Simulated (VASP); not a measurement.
# Ag (Im-3m) in VASP: settings compared, part 3 of 3

VASP 6.6.1. Earlier steps stand in the parts before.

**4. Single point, PBEsol-based global hybrid with 25 % exact exchange**

This run uses another cell than the first one, of 16.99 Å³/atom.

POSCAR

```
Ag
1.0
   -1.6195905402      1.6195905402      1.6195905402
    1.6195905402     -1.6195905402      1.6195905402
    1.6195905402      1.6195905402     -1.6195905402
Ag
1
Direct
    0.0000000000      0.0000000000      0.0000000000
```

INCAR.step1

```
PREC = Accurate
ENCUT = 520
EDIFF = 1E-5
ISMEAR = -1
SIGMA = 0.05
LREAL = False
LASPH = True
NELM = 80
ALGO = Normal
ISIF = 2
LWAVE = True
LCHARG = False
NBANDS = 12
GGA = PE
```

INCAR.step2

```
PREC = Accurate
ENCUT = 520
EDIFF = 1E-6
ISMEAR = -1
SIGMA = 0.05
LREAL = False
LASPH = True
NELM = 80
ALGO = Normal
ISIF = 2
LWAVE = False
LCHARG = False
GGA = PS
LHFCALC = True
AEXX = 0.25
PRECFOCK = Normal
NBANDS = 12
ISTART = 1
```

KPOINTS

```
regular mesh
0
Gamma
  6 6 6
```

Potentials or basis: VASP PAW PBE potentials, release 64 (Ag).

On the command line:

```
> cat potpaw_PBE.64/Ag/POTCAR > POTCAR
> cp INCAR.step1 INCAR
> mpirun -np 1 vasp_std > vasp.out
> cp INCAR.step2 INCAR
> mpirun -np 1 vasp_std > vasp.out
```

OUTCAR:

```text
PREC = Accurate
   ENCUT = 520
   EDIFF = 1E-6
   ISMEAR = -1
   LREAL = False
   LASPH = True
   NELM = 80
   ISIF = 2
   GGA = PS
   LHFCALC = True
   AEXX = 0.25
   PRECFOCK = Normal
   ISTART = 1

 ion  position               nearest neighbor table
   1  0.000  0.000  0.000-

  LATTYP: Found a body centered cubic cell.
 ALAT       =     3.2391810804

  Lattice vectors:

 A1 = (  -1.6195905402,   1.6195905402,   1.6195905402)
 A2 = (   1.6195905402,  -1.6195905402,   1.6195905402)
 A3 = (   1.6195905402,   1.6195905402,  -1.6195905402)

Analysis of symmetry for initial positions (statically):
=====================================================================
 Subroutine PRICEL returns:
 Original cell was already a primitive cell.

 Routine SETGRP: Setting up the symmetry group for a
 body centered cubic supercell.

 Subroutine GETGRP returns: Found 48 space group operations
 (whereof 48 operations were pure point group operations)
 out of a pool of 48 trial point group operations.

The static configuration has the point symmetry O_h .

Analysis of symmetry for dynamics (positions and initial velocities):
=====================================================================
 Subroutine PRICEL returns:
 Original cell was already a primitive cell.

 Routine SETGRP: Setting up the symmetry group for a
 body centered cubic supercell.

 Subroutine GETGRP returns: Found 48 space group operations
 (whereof 48 operations were pure point group operations)
 out of a pool of 48 trial point group operations.

The dynamic configuration has the point symmetry O_h .

 Subroutine INISYM returns: Found 48 space group operations
 (whereof 48 operations are pure point group operations),
 and found     1 'primitive' translations

----------------------------------------------------------------------------------------

                                     Primitive cell

  volume of cell :      16.9932

  direct lattice vectors                    reciprocal lattice vectors
    -1.619590540  1.619590540  1.619590540     0.000000000  0.308720005  0.308720005
     1.619590540 -1.619590540  1.619590540     0.308720005  0.000000000  0.308720005
     1.619590540  1.619590540 -1.619590540     0.308720005  0.308720005  0.000000000

  length of vectors
     2.805213103  2.805213103  2.805213103     0.436596018  0.436596018  0.436596018

  position of ions in fractional coordinates (direct lattice)
     0.000000000  0.000000000  0.000000000

  ion indices of the primitive-cell ions
   primitive index   ion index
                 1           1

----------------------------------------------------------------------------------------

 KPOINTS: regular mesh

Automatic generation of k-mesh.
 Grid dimensions read from file:
 generate k-points for:    6    6    6

[... 34 lines left out ...]
  0.500000  0.500000  0.333333     12.000000
  0.500000  0.500000  0.500000      1.000000
   k-points           NKPTS =     16   k-points in BZ     NKDIM =    216   number of bands    NBANDS=     12
   number of dos      NEDOS =    301   number of ions     NIONS =      1
   total plane-waves  NPLWV =  13824
   dimension x,y,z NGX =    24 NGY =   24 NGZ =   24
   dimension x,y,z NGXF=    48 NGYF=   48 NGZF=   48
   ions per type =               1
   NGX,Y,Z   is equivalent  to a cutoff of  14.22, 14.22, 14.22 a.u.
   NGXF,Y,Z  is equivalent  to a cutoff of  28.45, 28.45, 28.45 a.u.
 SYSTEM =  unknown system
   PREC   = accura    normal or accurate (medium, high low for compatibility)
   ISTART =      1    job   : 0-new  1-cont  2-samecut
   ICHARG =      0    charge: 1-file 2-atom 10-const
   ISPIN  =      1    spin polarized calculation?
   LNONCOLLINEAR =      F non collinear calculations
   LSORBIT =      F    spin-orbit coupling
   LASPH  =      T    aspherical Exc in radial PAW
   ENCUT  =  520.0 eV  38.22 Ry    6.18 a.u.   5.22  5.22  5.22*2*pi/ulx,y,z
   NELM   =     80;   NELMIN=  2; NELMDL=  0     # of ELM steps
   EDIFF  = 0.1E-05   stopping-criterion for ELM
   LREAL  =      F    real-space projection
   EDIFFG = 0.1E-04   stopping-criterion for IOM
   NSW    =      0    number of steps for IOM
   IBRION =     -1    ionic relax: 0-MD 1-quasi-New 2-CG
   NFREE  =      0    steps in history (QN), initial steepest desc. (CG)
   ISIF   =      2    stress and relaxation
   ISYM   =      3    0-nonsym 1-usesym 2-fastsym
   POTIM  = 0.5000    time-step for ionic-motion
   TEBEG  =    0.0;   TEEND  =   0.0 temperature during run
   PSTRESS=    0.0 pullay stress
   NELECT =      11.0000    total number of electrons
   NUPDOWN=      -1.0000    fix difference up-down
   EMIN   =  10.00;   EMAX   =-10.00  energy-range for DOS
   EFERMI =   0.00;   METHOD = LEGACY
   ISMEAR =    -1;   SIGMA  =   0.05  broadening in eV -4-tet -1-fermi 0-gaus
   EFERMI_NEDOS =   21; number of points for ismear=-14 and -15
   IALGO  =     38    algorithm
   IMIX   =      1    mixing-type and parameters
     AMIX     =   0.40;   BMIX     =  1.00
     AMIX_MAG =   1.60;   BMIX_MAG =  1.00
  volume/ion in A,a.u.               =      16.99       114.68
  Fermi-wavevector in a.u.,A,eV,Ry     =   1.416165  2.676164 27.286798  2.005523
  Thomas-Fermi vector in A             =   2.537528
   LORBIT       =      0    0 simple, 1 ext, 2 COOP (PROOUT), +10 PAW based schemes
   GGA     = PS    functional components
   LHFCALC =     T    Hartree Fock is set to
   PRECFOCK=normal    Normal, Fast or Accurate (Low or Medium for compatibility)
   ENCUT4O =  -1.0   cutoff for four orbital integrals eV
   NKREDX  =     1    reduce k-point grid by
   NKREDY  =     1    reduce k-point grid by
   NKREDZ  =     1    reduce k-point grid by
   AEXX    =    0.2500 exact exchange contribution
   HFSCREEN=    0.0000 screening length (either q_TF or 0.3 A-1)
   HFSCREENC=   0.0000 screening length for correlation (either q_TF or 0.3 A-1)
   ENCUTFOCK=  -1.0 apply spherical cutoff to Coloumb kernel
   IVDW    =     0    specifies the selected vdW correction
   LEPSILON=     F    determine dielectric tensor
   LRPA    =     F    only Hartree local field effects (RPA)
 non-spin polarized calculation
  energy-cutoff  :      520.00
  volume of cell :       16.99
 maximum number of plane-waves:       468
 NGX is ok and might be reduce to    24

 number of electron      10.9999999 magnetization

 Free energy of the ion-electron system (eV)
  ---------------------------------------------------
  ext. energy  EPLUGINS =         0.00000000
  ---------------------------------------------------
  free energy    TOTEN  =        -3.32617199 eV

  energy without entropy =       -3.31236991  energy(sigma->0) =       -3.31927095

 E-fermi :   8.3850     XC(G=0):  -9.7266

 val. band max:        7.7653340343   @ k =   0.5000   0.0000   0.0000
 cond. band min:       8.4244579949   @ k =   0.3333   0.1667  -0.0000
 fundamental gap:      0.6591239606
 Fermi energy:         8.3850352489

 k-point     1 :       0.0000    0.0000    0.0000
  band No.  band energies     occupation
      1      -1.0214      2.00000
      2       1.4843      2.00000
      3       1.4843      2.00000
      4       1.4843      2.00000
      5       2.8875      2.00000
      6       2.8875      2.00000
      7      27.5459      0.00000
      8      27.5459      0.00000
      9      27.5459      0.00000
     10      34.1025      0.00000
     11      34.1065      0.00000
     12      34.4843      0.00000
[... 211 lines left out ...]
 k-point    16 :       0.5000    0.5000    0.5000
  band No.  band energies     occupation
      1      -0.0814      2.00000
      2      -0.0814      2.00000
      3       3.8239      2.00000
      4       3.8239      2.00000
      5       3.8239      2.00000
      6      16.2086      0.00000
      7      16.2086      0.00000
      8      16.2086      0.00000
      9      22.8616      0.00000
     10      23.0478      0.00000
     11      23.0478      0.00000
     12      37.0313      0.00000

------------------------ aborting loop because EDIFF is reached ----------------------------------------

  FORCE on cell =-STRESS in cart. coord.  units (eV):
  Direction    XX          YY          ZZ          XY          YZ          ZX
  --------------------------------------------------------------------------------------
  -------------------------------------------------------------------------------------
  Total       -0.0200815     -0.0200815     -0.0200815     -0.0000000      0.0000000      0.0000000
  in kB       -1.8933465     -1.8933465     -1.8933465     -0.0000000      0.0000000      0.0000000
  external PRESSURE =      -1.8933465 kB  Pullay stress =       0.0000000 kB

 VOLUME and BASIS-vectors are now :
 -----------------------------------------------------------------------------
  energy-cutoff  :      520.00
  volume of cell :       16.99
      direct lattice vectors                 reciprocal lattice vectors
    -1.619590540  1.619590540  1.619590540     0.000000000  0.308720005  0.308720005
     1.619590540 -1.619590540  1.619590540     0.308720005  0.000000000  0.308720005
     1.619590540  1.619590540 -1.619590540     0.308720005  0.308720005  0.000000000

 POSITION                                       TOTAL-FORCE (eV/Angst)
 -----------------------------------------------------------------------------------
      0.00000      0.00000      0.00000         0.000000     -0.000000      0.000000
 -----------------------------------------------------------------------------------
    total drift:                               -0.000000      0.000000      0.000001

  FREE ENERGIE OF THE ION-ELECTRON SYSTEM (eV)
  ---------------------------------------------------
  free  energy   TOTEN  =        -3.3261719937 eV

  energy  without entropy=       -3.3123699085  energy(sigma->0) =       -3.31927095
```

Wall time 3.8 min (1 thread of Intel Xeon Platinum 8488C (Sapphire Rapids), shared host); peak memory 0.15 GiB.

What came out:

```
Free energy            : -3.3262 eV
Pressure               : -0.2 GPa
Band gap on the k mesh : zero (an odd number of electrons rules out a gap without spin polarisation)
```

Levels at points of the mesh, in eV from the Fermi level:
| k point | band 3 | band 4 | band 5 | band 6 | band 7 | band 8 |
| --- | --- | --- | --- | --- | --- | --- |
| (0.00, 0.00, 0.00) | -6.90 | -6.90 | -5.50 | -5.50 | 19.16 | 19.16 |
| (0.50, 0.00, 0.00) | -5.52 | -5.32 | -4.27 | -0.62 | 4.93 | 14.44 |
| (0.50, 0.50, 0.50) | -4.56 | -4.56 | -4.56 | 7.82 | 7.82 | 7.82 |

Caveat: the k points lie up to 0.46 Å⁻¹ apart, too coarse for converged energies and pressures of a metal; the PAW data sets were made with another functional, which shifts forces and pressure a little.

**5. Single point, PBE0**

This run uses another cell than the first one, of 17.89 Å³/atom.

POSCAR

```
Ag
1.0
   -1.6474843989      1.6474843989      1.6474843989
    1.6474843989     -1.6474843989      1.6474843989
    1.6474843989      1.6474843989     -1.6474843989
Ag
1
Direct
    0.0000000000      0.0000000000      0.0000000000
```

INCAR.step1

```
SYSTEM = Ag
PREC = Accurate
ENCUT = 520
EDIFF = 1E-5
ISMEAR = -1
SIGMA = 0.05
LREAL = .False.
LASPH = .True.
NELM = 100
ALGO = Normal
ISIF = 2
LWAVE = .True.
LCHARG = .False.
NBANDS = 12
GGA = PE
```

INCAR.step2

```
SYSTEM = Ag
PREC = Accurate
ENCUT = 520
EDIFF = 1E-6
ISMEAR = -1
SIGMA = 0.05
LREAL = .False.
LASPH = .True.
NELM = 100
ALGO = Normal
ISIF = 2
LWAVE = .False.
LCHARG = .False.
GGA = PE
LHFCALC = .True.
AEXX = 0.25
PRECFOCK = Normal
NBANDS = 12
ISTART = 1
```

KPOINTS

```
regular mesh
0
Gamma
  6 6 6
  0 0 0
```

On the command line:

```
> cat potpaw_PBE.64/Ag/POTCAR > POTCAR
> cp INCAR.step1 INCAR
> mpirun -np 1 vasp_std > vasp.out
> cp INCAR.step2 INCAR
> mpirun -np 1 vasp_std > vasp.out
```

Wall time 3.8 min (1 thread of Intel Xeon Platinum 8488C (Sapphire Rapids), shared host); peak memory 0.15 GiB.

The run converged. Its results:

| Quantity | Value |
| --- | --- |
| Free energy | -2.9153 eV |
| Pressure | -0.2 GPa |
| Band gap on the k mesh | zero (an odd number of electrons rules out a gap without spin polarisation) |

Levels at points of the mesh, in eV from the Fermi level:
| k point | band 1 | band 2 | band 3 | band 4 | band 5 | band 6 | band 7 | band 8 | band 9 | band 10 |
| --- | --- | --- | --- | --- | --- | --- | --- | --- | --- | --- |
| (0.00, 0.00, 0.00) | -8.96 | -6.74 | -6.74 | -6.74 | -5.46 | -5.46 | 18.94 | 18.94 | 18.94 | 25.13 |
| (0.50, 0.00, 0.00) | -8.10 | -7.50 | -5.49 | -5.30 | -4.35 | -0.44 | 4.62 | 14.23 | 15.42 | 20.72 |
| (0.50, 0.50, 0.50) | -8.15 | -8.15 | -4.61 | -4.61 | -4.61 | 7.70 | 7.70 | 7.70 | 13.76 | 14.13 |

Caveat: the k points lie up to 0.45 Å⁻¹ apart, too coarse for converged energies and pressures of a metal; the PAW data sets were made with another functional, which shifts forces and pressure a little.

**6. Summary**

```csv
task,level,cell,cutoff (eV),share of exact exchange,screening parameter,gap on the mesh (eV),pressure (GPa)
single point,HF,"a = 3.079 Å, angles 109.5°, 1 atom",520,1,-,none,0.2
relaxation of cell and atoms,PBEsol-based screened hybrid with 25 % exact exchange,"relaxed from a = 2.868 Å, angles 109.5°, 1 atom",600,0.25,0.207 1/Å,none,0.0
single point,PBEsol-based global hybrid with 25 % exact exchange,"a = 2.805 Å, angles 109.5°, 1 atom",520,0.25,-,none,-0.2
single point,PBE0,"a = 2.854 Å, angles 109.5°, 1 atom",520,0.25,-,none,-0.2
```

Alike in all rows: potentials or basis VASP PAW PBE potentials, release 64 (Ag); no spin polarisation; k mesh 6 × 6 × 6; smearing fermi-dirac 0.05 eV.

Caveats: all runs use coarse meshes; the PAW data sets were made with another functional, which shifts forces and pressure a little.

Total energies depend on the potentials used, so only differences within one code and one set of settings carry meaning.

The gap in the log of VASP goes by the Fermi energy; the results here count the filled bands.